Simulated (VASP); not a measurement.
# PdI3 (P4/mmm) in VASP: single point with PBE

Aim: the single point of PdI3 with PBE.

All numbers are computed with VASP 6.6.1; they aren't measurements. Logs are shortened: lines on timing, memory, paths and dates and some standing lists are left out, and cuts for length are marked.

### 1 The cell of the first run

Symmetry: P4/mmm, No. 123, tetragonal system. Conventional cell: a = 5.142 Å, b = 5.142 Å, c = 5.089 Å, α = 90.00°, β = 90.00°, γ = 90.00°. Within 4.8 Å of I (site symmetry mmm) lie 8 I at 3.62 to 3.64 Å and 4 Pd at 3.62 Å. Within 4.8 Å of I (site symmetry 4/mmm) lie 8 I at 3.62 Å and 4 Pd at 3.64 Å. Within 4.8 Å of Pd (site symmetry 4/mmm) lie 12 I at 3.62 to 3.64 Å.

### 2 Single point, PBE

The input, INCAR:

```
SYSTEM = PdI3
ALGO = Normal
EDIFF = 1E-6
ENCUT = 500
GGA = PE
GGA_COMPAT = .False.
ISIF = 2
ISMEAR = -1
LASPH = .True.
LCHARG = .False.
LREAL = .False.
LWAVE = .False.
NBANDS = 24
NELM = 120
PREC = Accurate
SIGMA = 0.1
```

The input, KPOINTS:

```
k-points
0
Gamma
  7 7 7
  0 0 0
```

The input, POSCAR:

```
PdI3
1.0
    5.1419855700      0.0000000000      0.0000000000
    0.0000000000      5.1419855700      0.0000000000
    0.0000000000      0.0000000000      5.0891329600
I Pd
3 1
Direct
    0.0000000000      0.5000000000      0.5000000000
    0.5000000000      0.0000000000      0.5000000000
    0.5000000000      0.5000000000      0.0000000000
    0.0000000000      0.0000000000      0.0000000000
```

Potentials or basis: VASP PAW PBE potentials, release 64 (I, Pd).

On the command line:

```bash
$ cat potpaw_PBE.64/I/POTCAR potpaw_PBE.64/Pd/POTCAR > POTCAR
$ mpirun -np 1 vasp_std > vasp.out
```

OUTCAR:

```text
SYSTEM = PdI3
   EDIFF = 1E-6
   ENCUT = 500
   GGA = PE
   ISIF = 2
   ISMEAR = -1
   LASPH = .True.
   LREAL = .False.
   NELM = 120
   PREC = Accurate

 ion  position               nearest neighbor table
   1  0.000  0.500  0.500-
   2  0.500  0.000  0.500-
   3  0.500  0.500  0.000-
   4  0.000  0.000  0.000-

  LATTYP: Found a simple tetragonal cell.
 ALAT       =     5.1419855700
 C/A-ratio  =     0.9897213617

  Lattice vectors:

 A1 = (   5.1419855700,   0.0000000000,   0.0000000000)
 A2 = (   0.0000000000,   5.1419855700,   0.0000000000)
 A3 = (   0.0000000000,   0.0000000000,   5.0891329600)

Analysis of symmetry for initial positions (statically):
=====================================================================
 Subroutine PRICEL returns:
 Original cell was already a primitive cell.

 Routine SETGRP: Setting up the symmetry group for a
 simple tetragonal supercell.

 Subroutine GETGRP returns: Found 16 space group operations
 (whereof 16 operations were pure point group operations)
 out of a pool of 16 trial point group operations.

The static configuration has the point symmetry D_4h.

Analysis of symmetry for dynamics (positions and initial velocities):
=====================================================================
 Subroutine PRICEL returns:
 Original cell was already a primitive cell.

 Routine SETGRP: Setting up the symmetry group for a
 simple tetragonal supercell.

 Subroutine GETGRP returns: Found 16 space group operations
 (whereof 16 operations were pure point group operations)
 out of a pool of 16 trial point group operations.

The dynamic configuration has the point symmetry D_4h.

 Subroutine INISYM returns: Found 16 space group operations
 (whereof 16 operations are pure point group operations),
 and found     1 'primitive' translations

----------------------------------------------------------------------------------------

                                     Primitive cell

  volume of cell :     134.5568

  direct lattice vectors                    reciprocal lattice vectors
     5.141985570  0.000000000  0.000000000     0.194477403  0.000000000  0.000000000
     0.000000000  5.141985570  0.000000000     0.000000000  0.194477403  0.000000000
     0.000000000  0.000000000  5.089132960     0.000000000  0.000000000  0.196497126

  length of vectors
     5.141985570  5.141985570  5.089132960     0.194477403  0.194477403  0.196497126

  position of ions in fractional coordinates (direct lattice)
     0.000000000  0.500000000  0.500000000
     0.500000000  0.000000000  0.500000000
     0.500000000  0.500000000  0.000000000
     0.000000000  0.000000000  0.000000000

  ion indices of the primitive-cell ions
   primitive index   ion index
                 1           1
                 2           2
                 3           3
                 4           4

----------------------------------------------------------------------------------------

 KPOINTS: k-points

Automatic generation of k-mesh.
 Grid dimensions read from file:
 generate k-points for:    7    7    7

 Generating k-lattice:

  Cartesian coordinates                     Fractional coordinates (reciprocal lattice)
     0.027782486  0.000000000  0.000000000     0.142857143  0.000000000  0.000000000
     0.000000000  0.027782486  0.000000000     0.000000000  0.142857143  0.000000000
     0.000000000  0.000000000  0.028071018     0.000000000  0.000000000  0.142857143

  Length of vectors
     0.027782486  0.027782486  0.028071018

  Shift w.r.t. Gamma in fractional coordinates (k-lattice)
     0.000000000  0.000000000  0.000000000

 Subroutine IBZKPT returns following result:
 ===========================================

 Found     40 irreducible k-points:

 Following reciprocal coordinates:
            Coordinates               Weight
  0.000000  0.000000  0.000000      1.000000
  0.142857  0.000000  0.000000      4.000000
  0.285714  0.000000  0.000000      4.000000
  0.428571  0.000000  0.000000      4.000000
  0.142857  0.142857  0.000000      4.000000
  0.285714  0.142857  0.000000      8.000000
[... 16 lines left out ...]
  0.285714  0.000000  0.285714      8.000000
  0.428571  0.000000  0.285714      8.000000
 [... further k-points ...]
   k-points           NKPTS =     40   k-points in BZ     NKDIM =     40   number of bands    NBANDS=     24
   number of dos      NEDOS =    301   number of ions     NIONS =      4
   total plane-waves  NPLWV =  64000
   dimension x,y,z NGX =    40 NGY =   40 NGZ =   40
   dimension x,y,z NGXF=    80 NGYF=   80 NGZF=   80
   ions per type =               3   1
   NGX,Y,Z   is equivalent  to a cutoff of  12.93, 12.93, 13.07 a.u.
   NGXF,Y,Z  is equivalent  to a cutoff of  25.86, 25.86, 26.13 a.u.
 SYSTEM =  PdI3
   PREC   = accura    normal or accurate (medium, high low for compatibility)
   ISTART =      0    job   : 0-new  1-cont  2-samecut
   ICHARG =      2    charge: 1-file 2-atom 10-const
   ISPIN  =      1    spin polarized calculation?
   LNONCOLLINEAR =      F non collinear calculations
   LSORBIT =      F    spin-orbit coupling
   LASPH  =      T    aspherical Exc in radial PAW
   ENCUT  =  500.0 eV  36.75 Ry    6.06 a.u.   9.38  9.38  9.28*2*pi/ulx,y,z
   NELM   =    120;   NELMIN=  2; NELMDL= -5     # of ELM steps
   EDIFF  = 0.1E-05   stopping-criterion for ELM
   LREAL  =      F    real-space projection
   EDIFFG = 0.1E-04   stopping-criterion for IOM
   NSW    =      0    number of steps for IOM
   IBRION =     -1    ionic relax: 0-MD 1-quasi-New 2-CG
   NFREE  =      0    steps in history (QN), initial steepest desc. (CG)
   ISIF   =      2    stress and relaxation
   ISYM   =      2    0-nonsym 1-usesym 2-fastsym
   POTIM  = 0.5000    time-step for ionic-motion
   TEBEG  =    0.0;   TEEND  =   0.0 temperature during run
   PSTRESS=    0.0 pullay stress
   NELECT =      31.0000    total number of electrons
   NUPDOWN=      -1.0000    fix difference up-down
   EMIN   =  10.00;   EMAX   =-10.00  energy-range for DOS
   EFERMI =   0.00;   METHOD = LEGACY
   ISMEAR =    -1;   SIGMA  =   0.10  broadening in eV -4-tet -1-fermi 0-gaus
   EFERMI_NEDOS =   21; number of points for ismear=-14 and -15
   IALGO  =     38    algorithm
   IMIX   =      4    mixing-type and parameters
     AMIX     =   0.40;   BMIX     =  1.00
     AMIX_MAG =   1.60;   BMIX_MAG =  1.00
  volume/ion in A,a.u.               =      33.64       227.01
  Fermi-wavevector in a.u.,A,eV,Ry     =   1.003599  1.896527 13.703937  1.007211
  Thomas-Fermi vector in A             =   2.136161
   LORBIT       =      0    0 simple, 1 ext, 2 COOP (PROOUT), +10 PAW based schemes
   GGA     = PE    functional components
   LHFCALC =     F    Hartree Fock is set to
   AEXX    =    0.0000 exact exchange contribution
   IVDW    =     0    specifies the selected vdW correction
   LEPSILON=     F    determine dielectric tensor
   LRPA    =     F    only Hartree local field effects (RPA)
 non-spin polarized calculation
  energy-cutoff  :      500.00
  volume of cell :      134.56
 maximum number of plane-waves:      3438
 NGX is ok and might be reduce to    40

 number of electron      30.9999998 magnetization

 Free energy of the ion-electron system (eV)
  ---------------------------------------------------
  ext. energy  EPLUGINS =         0.00000000
  ---------------------------------------------------
  free energy    TOTEN  =        -6.87810108 eV

  energy without entropy =       -6.59349895  energy(sigma->0) =       -6.73580001

 E-fermi :   4.1946     XC(G=0):  -9.1205

 val. band max:        4.1880492518   @ k =   0.4286   0.0000   0.1429
 cond. band min:       4.1955630692   @ k =   0.1429   0.0000   0.0000
 fundamental gap:      0.0075138174
 Fermi energy:         4.1946361001

 k-point     1 :       0.0000    0.0000    0.0000
  band No.  band energies     occupation
      1      -9.0945      2.00000
      2      -7.3942      2.00000
      3      -7.3776      2.00000
      4       0.3894      2.00000
      5       0.3894      2.00000
      6       0.4215      2.00000
[... 16 lines left out ...]
     23      10.6477      0.00000
     24      10.6477      0.00000

 k-point     2 :       0.1429    0.0000    0.0000
  band No.  band energies     occupation
      1      -9.0337      2.00000
      2      -7.4850      2.00000
      3      -7.3757      2.00000
      4       0.4571      2.00000
      5       0.4898      2.00000
      6       0.4898      2.00000
[... 16 lines left out ...]
     23      10.7703      0.00000
     24      10.8239      0.00000

 k-point     3 :       0.2857    0.0000    0.0000
  band No.  band energies     occupation
      1      -8.8645      2.00000
      2      -7.7283      2.00000
      3      -7.3630      2.00000
      4       0.6366      2.00000
      5       0.6713      2.00000
      6       0.7741      2.00000
[... 16 lines left out ...]
     23      10.8076      0.00000
     24      11.4732      0.00000

 k-point     4 :       0.4286    0.0000    0.0000
  band No.  band energies     occupation
      1      -8.6523      2.00000
      2      -7.9983      2.00000
      3      -7.3525      2.00000
      4       0.8284      2.00000
      5       0.8654      2.00000
      6       1.1432      2.00000
[... 16 lines left out ...]
     23      11.2653      0.00000
     24      12.6069      0.00000

 k-point     5 :       0.1429    0.1429    0.0000
  band No.  band energies     occupation
      1      -8.9741      2.00000
      2      -7.5220      2.00000
      3      -7.4215      2.00000
      4       0.3207      2.00000
      5       0.5603      2.00000
      6       0.7952      2.00000
[... 451 lines left out ...]
 k-point    22 :       0.1429    0.0000    0.2857
  band No.  band energies     occupation
      1      -8.7982      2.00000
      2      -7.7285      2.00000
      3      -7.4385      2.00000
      4       0.3795      2.00000
      5       0.7295      2.00000
      6       1.1803      2.00000
[... 16 lines left out ...]
     23      11.2881      0.00000
     24      11.3808      0.00000

 k-point    23 :       0.2857    0.0000    0.2857
  band No.  band energies     occupation
      1      -8.6417      2.00000
      2      -7.7821      2.00000
      3      -7.5668      2.00000
      4       0.2432      2.00000
      5       0.9385      2.00000
      6       1.1730      2.00000
[... 16 lines left out ...]
     23      11.8361      0.00000
     24      12.3414      0.00000

 k-point    24 :       0.4286    0.0000    0.2857
  band No.  band energies     occupation
      1      -8.4393      2.00000
      2      -7.9636      2.00000
      3      -7.6078      2.00000
      4       0.2690      2.00000
      5       0.8144      2.00000
      6       1.1837      2.00000
[... 16 lines left out ...]
     23      12.4201      0.00000
     24      12.4626      0.00000

 [... further k-points ...]

------------------------ aborting loop because EDIFF is reached ----------------------------------------

  FORCE on cell =-STRESS in cart. coord.  units (eV):
  Direction    XX          YY          ZZ          XY          YZ          ZX
  --------------------------------------------------------------------------------------
  -------------------------------------------------------------------------------------
  Total       -1.2030360     -1.2030360     -1.4671849      0.0000000      0.0000000      0.0000000
  in kB      -14.3246395    -14.3246395    -17.4698802      0.0000000      0.0000000      0.0000000
  external PRESSURE =     -15.3730530 kB  Pullay stress =       0.0000000 kB

 VOLUME and BASIS-vectors are now :
 -----------------------------------------------------------------------------
  energy-cutoff  :      500.00
  volume of cell :      134.56
      direct lattice vectors                 reciprocal lattice vectors
     5.141985570  0.000000000  0.000000000     0.194477403  0.000000000  0.000000000
     0.000000000  5.141985570  0.000000000     0.000000000  0.194477403  0.000000000
     0.000000000  0.000000000  5.089132960     0.000000000  0.000000000  0.196497126

 POSITION                                       TOTAL-FORCE (eV/Angst)
 -----------------------------------------------------------------------------------
      0.00000      2.57099      2.54457         0.000000      0.000000      0.000000
      2.57099      0.00000      2.54457         0.000000      0.000000      0.000000
      2.57099      2.57099      0.00000         0.000000      0.000000      0.000000
      0.00000      0.00000      0.00000         0.000000      0.000000      0.000000
 -----------------------------------------------------------------------------------
    total drift:                                0.000000     -0.000000     -0.000000

  FREE ENERGIE OF THE ION-ELECTRON SYSTEM (eV)
  ---------------------------------------------------
  free  energy   TOTEN  =        -6.8781010797 eV

  energy  without entropy=       -6.5934989463  energy(sigma->0) =       -6.73580001
```

Wall time 1.7 min (1 thread of Intel Xeon 8481C, shared host); peak memory 0.3 GiB.

Results:

| Property | Result |
| --- | --- |
| Free energy | -6.8781 eV |
| Pressure | -1.5 GPa |
| Band gap on the k mesh | zero (an odd number of electrons rules out a gap without spin polarisation) |

Caveat: spin-orbit coupling is left out, which moves the levels of the heavy elements; an odd number of electrons without spin polarisation forces a metal; a magnetic or distorted state may lie lower.
